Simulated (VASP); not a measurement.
Set up this calculation in VASP 6.6.1, as the native input.

- Task: single point
- Functional: PBE
- Potentials or basis: VASP PAW PBE potentials, release 64 (Ba_sv, Sr_sv, S)
- Cutoff: 500 eV
- k mesh: 2 × 2 × 3
- Occupations: gaussian, width 0.15 eV
- Spin: no spin polarisation
- Dipole correction: no
- Further INCAR settings: ALGO = Normal; EDIFF = 1e-06; NBANDS = 33

The structure of BaSr2S3 lies in POSCAR:

```
BaSr2S3
1.0
    7.4323186262      0.0000000000      0.0000000000
   -3.7161593131      6.4365767393      0.0000000000
    0.0000000000      0.0000000000      3.9797040553
Ba Sr S
1 2 3
Direct
    0.0000000000      0.0000000000      0.0000000000
    0.3333333333      0.6666666667      0.0000000000
    0.6666666667      0.3333333333      0.0000000000
    0.5000000000      0.0000000000      0.5000000000
    0.5000000000      0.5000000000      0.5000000000
    0.0000000000      0.5000000000      0.5000000000
```

The cell was generated, and may not be a known phase.

These files were run (other wordings do the same):

INCAR

```
ALGO     = Normal         # electronic algorithm
EDIFF    = 1E-6           # SCF threshold, eV
ENCUT    = 500            # plane-wave cutoff, eV
GGA      = PE             # functional
GGA_COMPAT= False        
ISIF     = 2              # what is computed and relaxed
ISMEAR   = 0              # smearing method
LASPH    = True           # aspherical terms in the spheres
LCHARG   = True           # write CHGCAR
LELF     = True           # ELF
LREAL    = False          # projectors in reciprocal space
LVHAR    = True         
LWAVE    = False          # write WAVECAR
NBANDS   = 33             # bands
NELM     = 120            # most SCF steps
PREC     = Accurate       # precision mode
SIGMA    = 0.15           # smearing width, eV
```

KPOINTS

```
k-points
0
Gamma
  2 2 3
```

Potentials or basis: VASP PAW PBE potentials, release 64 (Ba_sv, Sr_sv, S).

Command:

```sh
$ cat potpaw_PBE.64/Ba_sv/POTCAR potpaw_PBE.64/Sr_sv/POTCAR potpaw_PBE.64/S/POTCAR > POTCAR
$ mpirun -np 1 vasp_std > vasp.out
```

It gave:

| Item | Value |
| --- | --- |
| Pressure | 0.3 GPa |
| Band gap on the k mesh | zero (filled and empty bands touch) |

Caveat: the k points lie up to 0.53 Å⁻¹ apart; semilocal functionals underestimate gaps, and a narrow one can read as zero; spin-orbit coupling is left out, which moves the levels of the heavy elements.

Run time: 53 s on 1 thread of Intel Xeon 8481C, with other jobs on the host, peak memory 0.29 GiB.
